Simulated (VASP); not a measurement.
Runs of VASP 6.6.1 on GaN. The structure is that of space group P6_3/mmc (No. 194), or close to it. The cells are those of the table. 

| task | level | potentials or basis | cell | k mesh | cutoff (eV) | smearing | grid for exact exchange (PRECFOCK) | share of exact exchange | screening parameter | gap on the mesh (eV) | pressure (GPa) |
| --- | --- | --- | --- | --- | --- | --- | --- | --- | --- | --- | --- |
| relaxation of cell and atoms | LDA | VASP PAW LDA potentials, release 64 (Ga_d, N) | relaxed from a = 3.005, b = 3.005, c = 5.095 Å, angles 90.0, 90.0, 120.0°, 4 atoms | 12 × 12 × 4 | 600 | fermi-dirac 0.02 eV | - | - | - | 1.21 | 0.0 |
| single point | PBEsol | VASP PAW PBE potentials, release 64 (Ga_d, N) | a = 2.969, b = 2.969, c = 5.041 Å, angles 90.0, 90.0, 120.0°, 4 atoms | 12 × 12 × 4 | 520 | fermi-dirac 0.02 eV | - | - | - | 1.20 | (d) |
| single point | PBE | VASP PAW PBE potentials, release 64 (Ga_d, N) | a = 2.967, b = 2.967, c = 5.033 Å, angles 90.0, 90.0, 120.0°, 4 atoms | 6 × 6 × 4 | 520 | gaussian 0.01 eV | - | - | - | 1.32 | 8.9 |
| single point | r2SCAN | VASP PAW PBE potentials, release 64 (Ga_d, N) | a = 2.967, b = 2.967, c = 5.033 Å, angles 90.0, 90.0, 120.0°, 4 atoms | 12 × 12 × 6 | 520 | gaussian 0.01 eV | - | - | - | 1.88 | (b) |
| single point | LDA | VASP PAW LDA potentials, release 64 (Ga_d, N) | a = 2.967, b = 2.967, c = 5.033 Å, angles 90.0, 90.0, 120.0°, 4 atoms | 12 × 12 × 6 | 520 | gaussian 0.01 eV | - | - | - | (c) | -4.4 |
| single point | HSE06 | VASP PAW PBE potentials, release 64 (Ga_d, N) | a = 2.967, b = 2.967, c = 5.033 Å, angles 90.0, 90.0, 120.0°, 4 atoms | 6 × 6 × 4 | 520 | gaussian 0.01 eV | Normal | 0.25 | 0.2079 1/Å | (a) | -0.5 |
| single point | PBE | VASP PAW PBE potentials, release 64 (Ga_d, N) | a = 2.967, b = 2.967, c = 5.033 Å, angles 90.0, 90.0, 120.0°, 4 atoms | 12 × 12 × 6 | 520 | fermi-dirac 0.02 eV | - | - | - | 1.32 | 9.0 |

Alike in all rows: no spin polarisation.

**Question.** Estimate the missing entries.

**Answer.** (a) 2.66; (b) 1.1; (c) 1.09; (d) 0.4.

Caveats: the PAW data sets were made with another functional, which shifts forces and pressure a little (at least some runs); the cell stands under pressure (at least some runs); the cell stands under tension (at least some runs).

A k mesh can miss the band edges, and the runs leave out spin-orbit coupling on Ga.

Wall-clock times with 4 atoms in the input: PBEsol single point, 48 s on one MPI rank; PBE single point (2 runs), 27 to 75 s each on one MPI rank; LDA single point, 82 s on one MPI rank; r2SCAN single point, 3.4 min on one MPI rank; LDA cell relaxation, 4.1 min on one MPI rank; HSE06 single point, 31 min on 4 MPI ranks. They ran on Intel Xeon Platinum 8488C (Sapphire Rapids). Launch command of the longest: `mpirun -np 4 vasp_std > vasp.out`. Each time covers all that its run computed. The hosts were shared with other jobs.
